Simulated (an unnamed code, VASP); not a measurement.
## BaTiO3: VASP beside the unnamed code

INCAR

```
PREC     = Accurate       # precision mode
ENCUT    = 520            # plane-wave cutoff, eV
EDIFF    = 1E-7           # SCF threshold, eV
ISMEAR   = 0              # smearing method
SIGMA    = 0.02           # smearing width, eV
LREAL    = F              # projectors in reciprocal space
LASPH    = T              # aspherical terms in the spheres
NELM     = 60             # most SCF steps
ALGO     = Normal         # electronic algorithm
ISIF     = 2              # what is computed and relaxed
LWAVE    = F              # write WAVECAR
LCHARG   = F              # write CHGCAR
GGA      = PS             # functional
NBANDS   = 28             # bands
```

File KPOINTS:

```
Automatic mesh
0
Gamma
  8 8 8
```

Contents of POSCAR:

```
BaTiO3
1.0
    3.9698693310      0.0000000000      0.0000000000
    0.0000000000      3.9698693310      0.0000000000
    0.0000000000      0.0000000000      3.9301706377
Ba Ti O
1 1 3
Direct
    0.5000000000      0.5000000000      0.5000000000
    0.0000000000      0.0000000000      0.0000000000
    0.5000000000      0.0000000000      0.0000000000
    0.0000000000      0.5000000000      0.0000000000
    0.0000000000      0.0000000000      0.5000000000
```

Input for the unnamed code:

```yaml
crystal:
  lattice:
    - [3.969869331, 0.0, 0.0]
    - [0.0, 3.969869331, 0.0]
    - [0.0, 0.0, 3.9301706377]
  atoms:
    - { symbol: Ba, position: [0.5, 0.5, 0.5] }
    - { symbol: Ti, position: [0.0, 0.0, 0.0] }
    - { symbol: O, position: [0.5, 0.0, 0.0] }
    - { symbol: O, position: [0.0, 0.5, 0.0] }
    - { symbol: O, position: [0.0, 0.0, 0.5] }
basis:
  ecutwfc: 420
kpoints:
  mp_grid: { grid: [8, 8, 8] }
  band_path: { path: [VBM, CBM], npoints: 2 }
hamiltonian:
  xc: pbesol
scf:
  occupations: { method: gaussian, width: 0.02 }
output:
  forces: true
  stress: true
  eigenvalues: true
checkpoint:
  read: start.run
  write: ck
  compress: false
  write_wavefunctions: false
  write_every: 100000
```

Alike in both runs: task single point; functional PBEsol; k mesh 8 × 8 × 8; occupations gaussian, width 0.02 eV; no spin polarisation.

```csv
,VASP,unnamed code
version,VASP 6.6.1,unnamed code
potentials or method,"VASP PAW PBE potentials, release 64 (Ba_sv, Ti_sv, O)","scalar-relativistic, plane waves, PAW"
plane-wave cutoff (eV),520,420
valence electrons in the cell,40,40
```

The unnamed code gave:

- gap on the k mesh at the Fermi level (eV): 1.81
- least direct gap on the mesh (eV): 1.88
- pressure (GPa): 1.9
- traceless stress, the component that is largest in VASP (GPa): 1.48

Task: Estimate VASP's values.

Result: gap on the k mesh at the Fermi level (eV): 1.74; least direct gap on the mesh (eV): 1.85; pressure (GPa): 3.9; traceless stress, the component that is largest in VASP (GPa): 1.52.

VASP's potentials were made for PBE, not for PBEsol.

Neither program's run includes spin-orbit coupling.

Time and hardware:

- unnamed code: 16 s of wall time on 1 thread of an Intel Xeon Platinum 8488C (Sapphire Rapids), started by `dft run input.yaml --threads 1 --pin off --max-ram 2560MiB --backend cpu --events-out ev --progress --plain --runs-dir out`.

Each time is that of a single run on a host shared with other jobs, which can slow it. A time includes anything else that the run computed. The unnamed code was a development build. These times show the scale of the cost.
